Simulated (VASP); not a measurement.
# Tm2I3 (Pm-3m) in VASP: a series of runs, part 2 of 3

VASP 6.6.1. The steps go on from the part before.

## (3) Single point, PBE

This run uses another cell than the first one, of 41.38 Å³/atom.

INCAR

```
SYSTEM = Tm2I3
PREC     = Accurate       ! precision mode
ENCUT    = 500            ! plane-wave cutoff, eV
EDIFF    = 1E-6           ! SCF threshold, eV
ISMEAR   = 0              ! smearing method
SIGMA    = 0.1            ! smearing width, eV
LREAL    = .FALSE.        ! projectors in reciprocal space
LASPH    = .TRUE.         ! aspherical terms in the spheres
NELM     = 200            ! most SCF steps
ALGO     = Normal         ! electronic algorithm
ISIF     = 2              ! what is computed and relaxed
LWAVE    = .FALSE.        ! write WAVECAR
LCHARG   = .FALSE.        ! write CHGCAR
GGA      = PE             ! functional
NBANDS   = 28             ! bands
GGA_COMPAT= .FALSE.      
LMAXMIX  = 6              ! l up to which the mixer works
```

KPOINTS

```
Automatic mesh
0
G
  6 6 6
  0 0 0
```

POSCAR

```
Tm2I3
1.0
    5.9145395769      0.0000000000      0.0000000000
    0.0000000000      5.9145395769      0.0000000000
    0.0000000000      0.0000000000      5.9145395769
Tm I
2 3
Direct
    0.5000000000      0.5000000000      0.5000000000
    0.0000000000      0.0000000000      0.0000000000
    0.5000000000      0.0000000000      0.0000000000
    0.0000000000      0.5000000000      0.0000000000
    0.0000000000      0.0000000000      0.5000000000
```

Potentials or basis: VASP PAW PBE potentials, release 64 (Tm_3, I), 4f in core.

Command:

```sh
$ cat potpaw_PBE.64/Tm_3/POTCAR potpaw_PBE.64/I/POTCAR > POTCAR
$ mpirun -np 1 vasp_std > vasp.out
```

OUTCAR:

```text
SYSTEM = Tm2I3
   PREC = Accurate
   ENCUT = 500
   EDIFF = 1E-6
   ISMEAR = 0
   LREAL = .FALSE.
   LASPH = .TRUE.
   NELM = 200
   ISIF = 2
   GGA = PE

 ion  position               nearest neighbor table
   1  0.500  0.500  0.500-
   2  0.000  0.000  0.000-   3 2.96   4 2.96   5 2.96   5 2.96   4 2.96   3 2.96
   3  0.500  0.000  0.000-   2 2.96   2 2.96
   4  0.000  0.500  0.000-   2 2.96   2 2.96
   5  0.000  0.000  0.500-   2 2.96   2 2.96

  LATTYP: Found a simple cubic cell.
 ALAT       =     5.9145395769

  Lattice vectors:

 A1 = (   5.9145395769,   0.0000000000,   0.0000000000)
 A2 = (   0.0000000000,   5.9145395769,   0.0000000000)
 A3 = (   0.0000000000,   0.0000000000,   5.9145395769)

Analysis of symmetry for initial positions (statically):
=====================================================================
 Subroutine PRICEL returns:
 Original cell was already a primitive cell.

 Routine SETGRP: Setting up the symmetry group for a
 simple cubic supercell.

 Subroutine GETGRP returns: Found 48 space group operations
 (whereof 48 operations were pure point group operations)
 out of a pool of 48 trial point group operations.

The static configuration has the point symmetry O_h .

Analysis of symmetry for dynamics (positions and initial velocities):
=====================================================================
 Subroutine PRICEL returns:
 Original cell was already a primitive cell.

 Routine SETGRP: Setting up the symmetry group for a
 simple cubic supercell.

 Subroutine GETGRP returns: Found 48 space group operations
 (whereof 48 operations were pure point group operations)
 out of a pool of 48 trial point group operations.

The dynamic configuration has the point symmetry O_h .

 Subroutine INISYM returns: Found 48 space group operations
 (whereof 48 operations are pure point group operations),
 and found     1 'primitive' translations

----------------------------------------------------------------------------------------

                                     Primitive cell

  volume of cell :     206.9011

  direct lattice vectors                    reciprocal lattice vectors
     5.914539577  0.000000000  0.000000000     0.169074868  0.000000000  0.000000000
     0.000000000  5.914539577  0.000000000     0.000000000  0.169074868  0.000000000
     0.000000000  0.000000000  5.914539577     0.000000000  0.000000000  0.169074868

  length of vectors
     5.914539577  5.914539577  5.914539577     0.169074868  0.169074868  0.169074868

  position of ions in fractional coordinates (direct lattice)
     0.500000000  0.500000000  0.500000000
     0.000000000  0.000000000  0.000000000
     0.500000000  0.000000000  0.000000000
     0.000000000  0.500000000  0.000000000
     0.000000000  0.000000000  0.500000000

  ion indices of the primitive-cell ions
   primitive index   ion index
                 1           1
                 2           2
                 3           3
                 4           4
                 5           5

----------------------------------------------------------------------------------------

 KPOINTS: Automatic mesh

Automatic generation of k-mesh.
 Grid dimensions read from file:
 generate k-points for:    6    6    6

 Generating k-lattice:

  Cartesian coordinates                     Fractional coordinates (reciprocal lattice)
     0.028179145  0.000000000  0.000000000     0.166666667  0.000000000  0.000000000
     0.000000000  0.028179145  0.000000000     0.000000000  0.166666667  0.000000000
     0.000000000  0.000000000  0.028179145     0.000000000  0.000000000  0.166666667

  Length of vectors
     0.028179145  0.028179145  0.028179145

  Shift w.r.t. Gamma in fractional coordinates (k-lattice)
     0.000000000  0.000000000  0.000000000

 Subroutine IBZKPT returns following result:
 ===========================================

 Found     20 irreducible k-points:

 Following reciprocal coordinates:
            Coordinates               Weight
  0.000000  0.000000  0.000000      1.000000
  0.166667  0.000000  0.000000      6.000000
  0.333333  0.000000  0.000000      6.000000
  0.500000  0.000000  0.000000      3.000000
  0.166667  0.166667  0.000000     12.000000
  0.333333  0.166667  0.000000     24.000000
[... 12 lines left out ...]
  0.500000  0.500000  0.333333      6.000000
  0.500000  0.500000  0.500000      1.000000
   k-points           NKPTS =     20   k-points in BZ     NKDIM =     20   number of bands    NBANDS=     28
   number of dos      NEDOS =    301   number of ions     NIONS =      5
   total plane-waves  NPLWV = 110592
   dimension x,y,z NGX =    48 NGY =   48 NGZ =   48
   dimension x,y,z NGXF=    96 NGYF=   96 NGZF=   96
   ions per type =               2   3
   NGX,Y,Z   is equivalent  to a cutoff of  13.49, 13.49, 13.49 a.u.
   NGXF,Y,Z  is equivalent  to a cutoff of  26.98, 26.98, 26.98 a.u.
 SYSTEM =  Tm2I3
   PREC   = accura    normal or accurate (medium, high low for compatibility)
   ISTART =      0    job   : 0-new  1-cont  2-samecut
   ICHARG =      2    charge: 1-file 2-atom 10-const
   ISPIN  =      1    spin polarized calculation?
   LNONCOLLINEAR =      F non collinear calculations
   LSORBIT =      F    spin-orbit coupling
   LASPH  =      T    aspherical Exc in radial PAW
   ENCUT  =  500.0 eV  36.75 Ry    6.06 a.u.  10.78 10.78 10.78*2*pi/ulx,y,z
   NELM   =    200;   NELMIN=  2; NELMDL= -5     # of ELM steps
   EDIFF  = 0.1E-05   stopping-criterion for ELM
   LREAL  =      F    real-space projection
   EDIFFG = 0.1E-04   stopping-criterion for IOM
   NSW    =      0    number of steps for IOM
   IBRION =     -1    ionic relax: 0-MD 1-quasi-New 2-CG
   NFREE  =      0    steps in history (QN), initial steepest desc. (CG)
   ISIF   =      2    stress and relaxation
   ISYM   =      2    0-nonsym 1-usesym 2-fastsym
   POTIM  = 0.5000    time-step for ionic-motion
   TEBEG  =    0.0;   TEEND  =   0.0 temperature during run
   PSTRESS=    0.0 pullay stress
   NELECT =      39.0000    total number of electrons
   NUPDOWN=      -1.0000    fix difference up-down
   EMIN   =  10.00;   EMAX   =-10.00  energy-range for DOS
   EFERMI =   0.00;   METHOD = LEGACY
   ISMEAR =     0;   SIGMA  =   0.10  broadening in eV -4-tet -1-fermi 0-gaus
   EFERMI_NEDOS =   21; number of points for ismear=-14 and -15
   IALGO  =     38    algorithm
   IMIX   =      4    mixing-type and parameters
     AMIX     =   0.40;   BMIX     =  1.00
     AMIX_MAG =   1.60;   BMIX_MAG =  1.00
  volume/ion in A,a.u.               =      41.38       279.25
  Fermi-wavevector in a.u.,A,eV,Ry     =   0.938661  1.773812 11.987881  0.881084
  Thomas-Fermi vector in A             =   2.065895
   LORBIT       =      0    0 simple, 1 ext, 2 COOP (PROOUT), +10 PAW based schemes
   GGA     = PE    functional components
   LHFCALC =     F    Hartree Fock is set to
   AEXX    =    0.0000 exact exchange contribution
   IVDW    =     0    specifies the selected vdW correction
   LEPSILON=     F    determine dielectric tensor
   LRPA    =     F    only Hartree local field effects (RPA)
 non-spin polarized calculation
 Gauss-broadening in eV      SIGMA  =   0.10
  energy-cutoff  :      500.00
  volume of cell :      206.90
 maximum number of plane-waves:      5294
 NGX is ok and might be reduce to    48
   NGX = 21   NGY = 21   NGZ = 21

 number of electron      38.9999998 magnetization

 Free energy of the ion-electron system (eV)
  ---------------------------------------------------
  ext. energy  EPLUGINS =         0.00000000
  ---------------------------------------------------
  free energy    TOTEN  =       -15.48787736 eV

  energy without entropy =      -15.47151807  energy(sigma->0) =      -15.47969771

 E-fermi :   4.3415     XC(G=0):  -8.2892

 val. band max:        4.3085197018   @ k =   0.3333   0.1667   0.0000
 cond. band min:       4.3786532984   @ k =   0.1667   0.0000   0.0000
 fundamental gap:      0.0701335966
 Fermi energy:         4.3415252775

 k-point     1 :       0.0000    0.0000    0.0000
  band No.  band energies     occupation
      1     -24.1208      2.00000
      2     -24.1208      2.00000
      3     -24.1208      2.00000
      4     -22.9839      2.00000
      5     -22.9839      2.00000
      6     -22.9839      2.00000
[... 609 lines left out ...]
     27       6.1400      0.00000
     28       7.7369      0.00000

------------------------ aborting loop because EDIFF is reached ----------------------------------------

  FORCE on cell =-STRESS in cart. coord.  units (eV):
  Direction    XX          YY          ZZ          XY          YZ          ZX
  --------------------------------------------------------------------------------------
  -------------------------------------------------------------------------------------
  Total        0.1628741      0.1628741      0.1628741      0.0000000     -0.0000000      0.0000000
  in kB        1.2612462      1.2612462      1.2612462      0.0000000     -0.0000000      0.0000000
  external PRESSURE =       1.2612462 kB  Pullay stress =       0.0000000 kB

 VOLUME and BASIS-vectors are now :
 -----------------------------------------------------------------------------
  energy-cutoff  :      500.00
  volume of cell :      206.90
      direct lattice vectors                 reciprocal lattice vectors
     5.914539577  0.000000000  0.000000000     0.169074868  0.000000000  0.000000000
     0.000000000  5.914539577  0.000000000     0.000000000  0.169074868  0.000000000
     0.000000000  0.000000000  5.914539577     0.000000000  0.000000000  0.169074868

 POSITION                                       TOTAL-FORCE (eV/Angst)
 -----------------------------------------------------------------------------------
      2.95727      2.95727      2.95727         0.000000      0.000000      0.000000
      0.00000      0.00000      0.00000         0.000000      0.000000      0.000000
      2.95727      0.00000      0.00000         0.000000      0.000000      0.000000
      0.00000      2.95727      0.00000         0.000000      0.000000      0.000000
      0.00000      0.00000      2.95727         0.000000      0.000000      0.000000
 -----------------------------------------------------------------------------------
    total drift:                                0.000000     -0.000000      0.000000

  FREE ENERGIE OF THE ION-ELECTRON SYSTEM (eV)
  ---------------------------------------------------
  free  energy   TOTEN  =       -15.4878773583 eV

  energy  without entropy=      -15.4715180669  energy(sigma->0) =      -15.47969771
```

It took 76 s on 1 thread of Intel Xeon 6975P-C (Granite Rapids), shared host; peak memory 0.36 GiB.

Results:

```
Free energy            : -15.4879 eV
Pressure               : 0.1 GPa
Band gap on the k mesh : zero (an odd number of electrons rules out a gap without spin polarisation)
```

Caveat: spin-orbit coupling is left out, which moves the levels of the heavy elements; the 4f electrons are frozen in the core, so they carry no moment and show no levels; an odd number of electrons without spin polarisation forces a metal; a magnetic or distorted state may lie lower; the run has no spin polarisation. Spin polarisation is off, so any magnetic state and its effect on volume and gap are missing.

(Part 2 of 3 ends here.)

The gap in the log of VASP goes by the Fermi energy; the results here count the filled bands.